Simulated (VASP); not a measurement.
The system is Bi3B.

```xyz
4
Lattice="4.5872 0.0000 0.0000 0.0000 4.5872 0.0000 0.0000 0.0000 4.5872" Properties=species:S:1:pos:R:3 pbc="T T T"
B     0.0000    0.0000    0.0000
Bi    0.0000    2.2936    2.2936
Bi    2.2936    0.0000    2.2936
Bi    2.2936    2.2936    0.0000
```

```yaml
Program: VASP 6.6.1
Task: relaxation of cell and atoms
Functional: PBE
Potentials_or_basis: VASP PAW PBE potentials, release 64 (B, Bi_d)
Cutoff: 600 eV
k_mesh: 4 × 4 × 4
Occupations: gaussian, width 0.1 eV
Spin: no spin polarisation
```

At the start: pressure 8.6 GPa; volume 24.13 Å³/atom.

Problem. Where does the relaxation end?

Solution. Over 3 steps the energy falls by 86.5 meV/atom and the volume is 27.64 Å³/atom (+14.5 %); space group Pm-3m (No. 221, to 0.1 Å) before and after.

The path:
```
step  energy change (eV)  largest force (eV/Å)  pressure (GPa)  volume (Å³)
   1              0.0000                0.0000            8.59        96.52
   2             -0.3087                0.0000           -2.15       115.76
   3             -0.3460                0.0000           -0.01       110.56
```

Final structure:
```
B Bi
1.0
     4.79948    0.00000    0.00000
     0.00000    4.79948    0.00000
     0.00000    0.00000    4.79948
B Bi
1 3
Direct
  0.00000 0.00000 0.00000
  0.00000 0.50000 0.50000
  0.50000 0.00000 0.50000
  0.50000 0.50000 0.00000
```

The PBE cell relaxation behind this (4 atoms in its input) took 77 s on one MPI rank of AMD EPYC 9R45 (Zen 5). The command was `mpirun -np 1 vasp_std > vasp.out`. The host was shared with other jobs.
